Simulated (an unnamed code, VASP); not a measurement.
## Ir: VASP beside the unnamed code

```
Ir
1.0
     2.69562    0.00000    0.00000
     0.00000    3.81218    0.00000
     0.00000    0.00000   21.39120
Ir
5
Direct
  0.00000 0.00000 0.38024
  0.50000 0.50000 0.43374
  0.00000 0.00000 0.50000
  0.50000 0.50000 0.56626
  0.00000 0.00000 0.61976
```

Alike in both runs: task single point; functional LDA; k mesh 15 × 11 × 1; occupations fermi-dirac, width 0.1 eV; no spin polarisation.

```csv
,VASP,unnamed code
version,VASP 6.6.1,unnamed code
potentials or method,"VASP PAW LDA potentials, release 64 (Ir_sv_GW)","PAW with the unnamed code's default frozen-core files, scalar-relativistic"
plane-wave cutoff (eV),420,420
valence electrons in the cell,85,85
```

The unnamed code gave:

* rms of the force components (eV/Å): 0.001

Question: What did VASP give for the same quantities?

Answer: rms of the force components (eV/Å): 0.044.

LDA's correlation is that of Perdew and Zunger in VASP and of Perdew and Wang (1992) in the unnamed code. Atom by atom the forces differ by 0.045 eV/Å (rms over components). The unnamed code's warnings: xc potential rough in thin density.

Neither program's run includes spin-orbit coupling.

Cost of the runs:

- unnamed code: 86 s of wall time on 2 threads of an Intel Xeon Platinum 8488C (Sapphire Rapids), started by `dft run input.yaml --threads 2 --pin off --max-ram 4096MiB --backend cpu --events-out ev --progress --plain --runs-dir out`.

Each run was timed once on a shared host, so it is rough. A run may also have computed things that aren't shown. The unnamed code was a development build.
